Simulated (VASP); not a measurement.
# Nb (Im-3m) in VASP: further runs

Runs on Nb. Level: PBE. Tasks: single point.

All numbers are computed with VASP 6.6.1; they aren't measurements. Logs are shortened: lines on timing, memory, paths and dates and some standing lists are left out, and cuts for length are marked.

### 1 The cell of the first run

The structure is cubic, space group Im-3m (No. 229). The conventional cell has a = 3.272 Å, b = 3.272 Å, c = 3.272 Å, α = 90.00°, β = 90.00°, γ = 90.00°. Nb (site symmetry m-3m) has 14 Nb at 2.83 to 3.27 Å within 3.7 Å.

### 2 Single point, PBE

INCAR

```
SYSTEM = Nb
ALGO = Normal
EDIFF = 1E-6
ENCUT = 500
GGA = PE
GGA_COMPAT = .False.
ISIF = 2
ISMEAR = -1
LASPH = .True.
LCHARG = .False.
LREAL = .False.
LWAVE = .False.
NBANDS = 12
NELM = 120
PREC = Accurate
SIGMA = 0.1
```

KPOINTS

```
k-points
0
Gamma
  10 10 10
  0 0 0
```

POSCAR

```
Nb
1.0
   -1.6357911606      1.6357911606      1.6357911606
    1.6357911606     -1.6357911606      1.6357911606
    1.6357911606      1.6357911606     -1.6357911606
Nb
1
Direct
    0.0000000000      0.0000000000      0.0000000000
```

Potentials or basis: VASP PAW PBE potentials, release 64 (Nb_sv).

Launch:

```sh
> cat potpaw_PBE.64/Nb_sv/POTCAR > POTCAR
> mpirun -np 1 vasp_std > vasp.out
```

OUTCAR:

```text
SYSTEM = Nb
   EDIFF = 1E-6
   ENCUT = 500
   GGA = PE
   ISIF = 2
   ISMEAR = -1
   LASPH = .True.
   LREAL = .False.
   NELM = 120
   PREC = Accurate

 ion  position               nearest neighbor table
   1  0.000  0.000  0.000-

  LATTYP: Found a body centered cubic cell.
 ALAT       =     3.2715823212

  Lattice vectors:

 A1 = (  -1.6357911606,   1.6357911606,   1.6357911606)
 A2 = (   1.6357911606,  -1.6357911606,   1.6357911606)
 A3 = (   1.6357911606,   1.6357911606,  -1.6357911606)

Analysis of symmetry for initial positions (statically):
=====================================================================
 Subroutine PRICEL returns:
 Original cell was already a primitive cell.

 Routine SETGRP: Setting up the symmetry group for a
 body centered cubic supercell.

 Subroutine GETGRP returns: Found 48 space group operations
 (whereof 48 operations were pure point group operations)
 out of a pool of 48 trial point group operations.

The static configuration has the point symmetry O_h .

Analysis of symmetry for dynamics (positions and initial velocities):
=====================================================================
 Subroutine PRICEL returns:
 Original cell was already a primitive cell.

 Routine SETGRP: Setting up the symmetry group for a
 body centered cubic supercell.

 Subroutine GETGRP returns: Found 48 space group operations
 (whereof 48 operations were pure point group operations)
 out of a pool of 48 trial point group operations.

The dynamic configuration has the point symmetry O_h .

 Subroutine INISYM returns: Found 48 space group operations
 (whereof 48 operations are pure point group operations),
 and found     1 'primitive' translations

----------------------------------------------------------------------------------------

                                     Primitive cell

  volume of cell :      17.5083

  direct lattice vectors                    reciprocal lattice vectors
    -1.635791161  1.635791161  1.635791161     0.000000000  0.305662490  0.305662490
     1.635791161 -1.635791161  1.635791161     0.305662490  0.000000000  0.305662490
     1.635791161  1.635791161 -1.635791161     0.305662490  0.305662490  0.000000000

  length of vectors
     2.833273401  2.833273401  2.833273401     0.432272039  0.432272039  0.432272039

  position of ions in fractional coordinates (direct lattice)
     0.000000000  0.000000000  0.000000000

  ion indices of the primitive-cell ions
   primitive index   ion index
                 1           1

----------------------------------------------------------------------------------------

 KPOINTS: k-points

Automatic generation of k-mesh.
 Grid dimensions read from file:
 generate k-points for:   10   10   10

 Generating k-lattice:

  Cartesian coordinates                     Fractional coordinates (reciprocal lattice)
     0.000000000  0.030566249  0.030566249     0.100000000  0.000000000  0.000000000
     0.030566249  0.000000000  0.030566249     0.000000000  0.100000000  0.000000000
     0.030566249  0.030566249  0.000000000     0.000000000  0.000000000  0.100000000

  Length of vectors
     0.043227204  0.043227204  0.043227204

  Shift w.r.t. Gamma in fractional coordinates (k-lattice)
     0.000000000  0.000000000  0.000000000

 Subroutine IBZKPT returns following result:
 ===========================================

 Found     47 irreducible k-points:

 Following reciprocal coordinates:
            Coordinates               Weight
  0.000000  0.000000  0.000000      1.000000
  0.100000  0.000000  0.000000     12.000000
  0.200000  0.000000  0.000000     12.000000
  0.300000  0.000000  0.000000     12.000000
  0.400000  0.000000  0.000000     12.000000
  0.500000  0.000000  0.000000      6.000000
[... 16 lines left out ...]
  0.300000  0.300000  0.100000      8.000000
 -0.300000  0.300000  0.100000     24.000000
 [... further k-points ...]
   k-points           NKPTS =     47   k-points in BZ     NKDIM =     47   number of bands    NBANDS=     12
   number of dos      NEDOS =    301   number of ions     NIONS =      1
   total plane-waves  NPLWV =  13824
   dimension x,y,z NGX =    24 NGY =   24 NGZ =   24
   dimension x,y,z NGXF=    48 NGYF=   48 NGZF=   48
   ions per type =               1
   NGX,Y,Z   is equivalent  to a cutoff of  14.08, 14.08, 14.08 a.u.
   NGXF,Y,Z  is equivalent  to a cutoff of  28.16, 28.16, 28.16 a.u.
 SYSTEM =  Nb
   PREC   = accura    normal or accurate (medium, high low for compatibility)
   ISTART =      0    job   : 0-new  1-cont  2-samecut
   ICHARG =      2    charge: 1-file 2-atom 10-const
   ISPIN  =      1    spin polarized calculation?
   LNONCOLLINEAR =      F non collinear calculations
   LSORBIT =      F    spin-orbit coupling
   LASPH  =      T    aspherical Exc in radial PAW
   ENCUT  =  500.0 eV  36.75 Ry    6.06 a.u.   5.17  5.17  5.17*2*pi/ulx,y,z
   NELM   =    120;   NELMIN=  2; NELMDL= -5     # of ELM steps
   EDIFF  = 0.1E-05   stopping-criterion for ELM
   LREAL  =      F    real-space projection
   EDIFFG = 0.1E-04   stopping-criterion for IOM
   NSW    =      0    number of steps for IOM
   IBRION =     -1    ionic relax: 0-MD 1-quasi-New 2-CG
   NFREE  =      0    steps in history (QN), initial steepest desc. (CG)
   ISIF   =      2    stress and relaxation
   ISYM   =      2    0-nonsym 1-usesym 2-fastsym
   POTIM  = 0.5000    time-step for ionic-motion
   TEBEG  =    0.0;   TEEND  =   0.0 temperature during run
   PSTRESS=    0.0 pullay stress
   NELECT =      13.0000    total number of electrons
   NUPDOWN=      -1.0000    fix difference up-down
   EMIN   =  10.00;   EMAX   =-10.00  energy-range for DOS
   EFERMI =   0.00;   METHOD = LEGACY
   ISMEAR =    -1;   SIGMA  =   0.10  broadening in eV -4-tet -1-fermi 0-gaus
   EFERMI_NEDOS =   21; number of points for ismear=-14 and -15
   IALGO  =     38    algorithm
   IMIX   =      4    mixing-type and parameters
     AMIX     =   0.40;   BMIX     =  1.00
     AMIX_MAG =   1.60;   BMIX_MAG =  1.00
  volume/ion in A,a.u.               =      17.51       118.15
  Fermi-wavevector in a.u.,A,eV,Ry     =   1.482432  2.801390 29.900223  2.197604
  Thomas-Fermi vector in A             =   2.596219
   LORBIT       =      0    0 simple, 1 ext, 2 COOP (PROOUT), +10 PAW based schemes
   GGA     = PE    functional components
   LHFCALC =     F    Hartree Fock is set to
   AEXX    =    0.0000 exact exchange contribution
   IVDW    =     0    specifies the selected vdW correction
   LEPSILON=     F    determine dielectric tensor
   LRPA    =     F    only Hartree local field effects (RPA)
 non-spin polarized calculation
  energy-cutoff  :      500.00
  volume of cell :       17.51
 maximum number of plane-waves:       466
 NGX is ok and might be reduce to    24

 number of electron      13.0000001 magnetization

 Free energy of the ion-electron system (eV)
  ---------------------------------------------------
  ext. energy  EPLUGINS =         0.00000000
  ---------------------------------------------------
  free energy    TOTEN  =       -10.21032052 eV

  energy without entropy =      -10.15362725  energy(sigma->0) =      -10.18197389

 E-fermi :  11.6243     XC(G=0): -12.6457

 val. band max:       11.6125119388   @ k =  -0.2000   0.2000   0.1000
 cond. band min:      11.6519689426   @ k =  -0.4000   0.4000   0.2000
 fundamental gap:      0.0394570038
 Fermi energy:        11.6243451618

 k-point     1 :       0.0000    0.0000    0.0000
  band No.  band energies     occupation
      1     -42.7398      2.00000
      2     -17.9745      2.00000
      3     -17.9745      2.00000
      4     -17.9745      2.00000
      5       5.5866      2.00000
      6      11.9449      0.07794
      7      11.9449      0.07794
      8      11.9449      0.07794
      9      14.9493      0.00000
     10      14.9494      0.00000
     11      25.8780      0.00000
     12      25.8780      0.00000

 k-point     2 :       0.1000    0.0000    0.0000
  band No.  band energies     occupation
      1     -42.7142      2.00000
      2     -18.1273      2.00000
      3     -18.0207      2.00000
      4     -17.9759      2.00000
      5       6.0051      2.00000
      6      11.6885      0.68973
      7      11.8684      0.16031
      8      12.3525      0.00138
      9      14.5948      0.00000
     10      14.9523      0.00000
     11      26.2068      0.00000
     12      26.6061      0.00000

 k-point     3 :       0.2000    0.0000    0.0000
  band No.  band energies     occupation
      1     -42.6463      2.00000
      2     -18.5145      2.00000
      3     -18.1396      2.00000
      4     -17.9796      2.00000
      5       7.0419      2.00000
      6      11.0896      1.99052
      7      11.5517      1.34814
      8      13.5247      0.00000
      9      14.3179      0.00000
     10      15.0192      0.00000
     11      26.4934      0.00000
     12      28.1212      0.00000
[... 286 lines left out ...]
 k-point    23 :       0.3000    0.3000    0.1000
  band No.  band energies     occupation
      1     -42.4418      2.00000
      2     -18.9259      2.00000
      3     -18.9259      2.00000
      4     -18.3005      2.00000
      5       9.4604      2.00000
      6      10.8416      1.99920
      7      10.8416      1.99920
      8      15.6674      0.00000
      9      15.6674      0.00000
     10      21.7108      0.00000
     11      23.0170      0.00000
     12      23.0170      0.00000

 k-point    24 :      -0.3000    0.3000    0.1000
  band No.  band energies     occupation
      1     -42.5405      2.00000
      2     -18.9497      2.00000
      3     -18.3349      2.00000
      4     -18.0939      2.00000
      5       8.2401      2.00000
      6      10.8585      1.99906
      7      11.2962      1.92761
      8      13.7282      0.00000
      9      15.1483      0.00000
     10      15.9492      0.00000
     11      25.6329      0.00000
     12      27.6317      0.00000

 [... further k-points ...]

------------------------ aborting loop because EDIFF is reached ----------------------------------------

  FORCE on cell =-STRESS in cart. coord.  units (eV):
  Direction    XX          YY          ZZ          XY          YZ          ZX
  --------------------------------------------------------------------------------------
  -------------------------------------------------------------------------------------
  Total        0.6816661      0.6816661      0.6816661     -0.0000000     -0.0000000      0.0000000
  in kB       62.3790467     62.3790467     62.3790467     -0.0000000     -0.0000000      0.0000000
  external PRESSURE =      62.3790467 kB  Pullay stress =       0.0000000 kB

 VOLUME and BASIS-vectors are now :
 -----------------------------------------------------------------------------
  energy-cutoff  :      500.00
  volume of cell :       17.51
      direct lattice vectors                 reciprocal lattice vectors
    -1.635791161  1.635791161  1.635791161     0.000000000  0.305662490  0.305662490
     1.635791161 -1.635791161  1.635791161     0.305662490  0.000000000  0.305662490
     1.635791161  1.635791161 -1.635791161     0.305662490  0.305662490  0.000000000

 POSITION                                       TOTAL-FORCE (eV/Angst)
 -----------------------------------------------------------------------------------
      0.00000      0.00000      0.00000        -0.000000     -0.000000      0.000000
 -----------------------------------------------------------------------------------
    total drift:                                0.000000      0.000000      0.000000

  FREE ENERGIE OF THE ION-ELECTRON SYSTEM (eV)
  ---------------------------------------------------
  free  energy   TOTEN  =       -10.2103205241 eV

  energy  without entropy=      -10.1536272503  energy(sigma->0) =      -10.18197389
```

It took 8.9 s on 1 thread of Intel Xeon (Emerald Rapids), shared host; peak memory 0.14 GiB.

What came out:

```yaml
Free_energy: -10.2103 eV
Pressure: 6.2 GPa
Band_gap_on_the_k_mesh: zero (an odd number of electrons rules out a gap without spin polarisation)
```

Levels at points of the mesh, in eV from the Fermi level:
```tsv
k point	band 3	band 4	band 5	band 6	band 7	band 8	band 9	band 10
(0.00, 0.00, 0.00)	-29.60	-29.60	-6.04	0.32	0.32	0.32	3.32	3.33
(0.50, 0.00, 0.00)	-30.06	-29.61	-3.88	-1.78	2.38	3.38	4.08	6.57
(0.50, 0.50, 0.50)	-30.61	-30.61	-3.93	-3.93	5.77	5.77	5.77	9.28
```

Caveat: the cell stands under pressure.

### 3 Single point, PBE

This run uses another cell than the first one, of 18.06 Å³/atom.

INCAR

```
  PREC = Accurate
  ENCUT = 500
  EDIFF = 1E-6
  ISMEAR = -1
  SIGMA = 0.1
  LREAL = False
  LASPH = True
  NELM = 120
  ALGO = Normal
  ISIF = 2
  LWAVE = False
  LCHARG = False
  GGA = PE
  NBANDS = 12
  GGA_COMPAT = False
```

KPOINTS

```
Automatic mesh
0
Gamma
  10 10 10
```

POSCAR

```
Nb
1.0
   -1.6528318783      1.6528318783      1.6528318783
    1.6528318783     -1.6528318783      1.6528318783
    1.6528318783      1.6528318783     -1.6528318783
Nb
1
Direct
    0.0000000000      0.0000000000      0.0000000000
```

Potentials or basis: VASP PAW PBE potentials, release 64 (Nb_sv).

Launch:

```sh
> cat potpaw_PBE.64/Nb_sv/POTCAR > POTCAR
> mpirun -np 1 vasp_std > vasp.out
```

Run time: 11 s. Hardware: 1 thread of Intel Xeon (Emerald Rapids), shared host; peak memory 0.14 GiB.

Results (log left out):

```
Free energy            : -10.2229 eV
Pressure               : 0.8 GPa
Band gap on the k mesh : zero (an odd number of electrons rules out a gap without spin polarisation)
```

Levels at points of the mesh, in eV from the Fermi level:
| k point | band 3 | band 4 | band 5 | band 6 | band 7 | band 8 | band 9 | band 10 |
| --- | --- | --- | --- | --- | --- | --- | --- | --- |
| (0.00, 0.00, 0.00) | -29.70 | -29.70 | -5.98 | 0.33 | 0.33 | 0.33 | 3.23 | 3.23 |
| (0.50, 0.00, 0.00) | -30.13 | -29.72 | -3.75 | -1.68 | 2.23 | 3.26 | 3.94 | 6.32 |
| (0.50, 0.50, 0.50) | -30.63 | -30.63 | -3.74 | -3.74 | 5.55 | 5.55 | 5.55 | 9.01 |

(Part 1 of 2 ends here.)

The gap in the log of VASP goes by the Fermi energy; the results here count the filled bands.